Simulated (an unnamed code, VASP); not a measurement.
# CuI: VASP beside the unnamed code

INCAR

```
SYSTEM = CuI
  PREC = Accurate
  ENCUT = 600
  EDIFF = 1E-6
  ISMEAR = 1
  SIGMA = 0.05
  LREAL = .FALSE.
  LASPH = .TRUE.
  NELM = 120
  ALGO = Normal
  ISIF = 2
  LWAVE = .FALSE.
  LCHARG = .FALSE.
  GGA = PS
  NBANDS = 26
  GGA_COMPAT = .FALSE.
```

File KPOINTS:

```
Automatic mesh
0
G
  3 3 2
  0 0 0
```

POSCAR

```
CuI
1.0
    4.1286180000      0.0000000000      0.0000000000
   -2.0643090000      3.5754880000      0.0000000000
    0.0000000000      0.0000000000      7.4781060000
Cu I
2 2
Direct
    0.6666666667      0.3333333333      0.5899520000
    0.3333333333      0.6666666667      0.4100480000
    0.3333333333      0.6666666667      0.7547480000
    0.6666666667      0.3333333333      0.2452520000
```

Input for the unnamed code:

```yaml
crystal:
  lattice:
    - [4.128618, 0.0, 0.0]
    - [-2.064309, 3.575488, 0.0]
    - [0.0, 0.0, 7.478106]
  atoms:
    - { symbol: Cu, position: [0.6666666666666666, 0.3333333333333333, 0.589952] }
    - { symbol: Cu, position: [0.3333333333333333, 0.6666666666666666, 0.410048] }
    - { symbol: I, position: [0.3333333333333333, 0.6666666666666666, 0.754748] }
    - { symbol: I, position: [0.6666666666666666, 0.3333333333333333, 0.245252] }
basis:
  ecutwfc: 462.593566181796
kpoints:
  mp_grid:
    grid: [3, 3, 2]
    shift: [0.0, 0.0, 0.0]
hamiltonian:
  xc: pbesol
scf:
  occupations:
    method: cold
    width: 0.05
output:
  eigenvalues: true
```

Alike in both runs: task single point; functional PBEsol; k mesh 3 × 3 × 2; no spin polarisation.

|  | VASP | unnamed code |
| --- | --- | --- |
| version | VASP 6.6.1 | unnamed code |
| potentials or method | VASP PAW PBE potentials, release 64 (Cu, I), cutoff 600 eV | plane waves, PAW |
| occupations | methfessel-paxton of order 1, width 0.05 eV | cold, width 0.05 eV |
| valence electrons in the cell | 36 | 72 |

```csv
,VASP,unnamed code,unnamed code less VASP
gap on the k mesh at the Fermi level (eV),1.57,1.56,-0.009
```

VASP's potentials were made for PBE, not for PBEsol. VASP's potentials hold 36 valence electrons a cell and the unnamed code's 72, so a difference there can come from the potentials and not from the codes.

The k mesh is coarse, so the values compare programs but aren't converged. Spin-orbit coupling is off throughout.
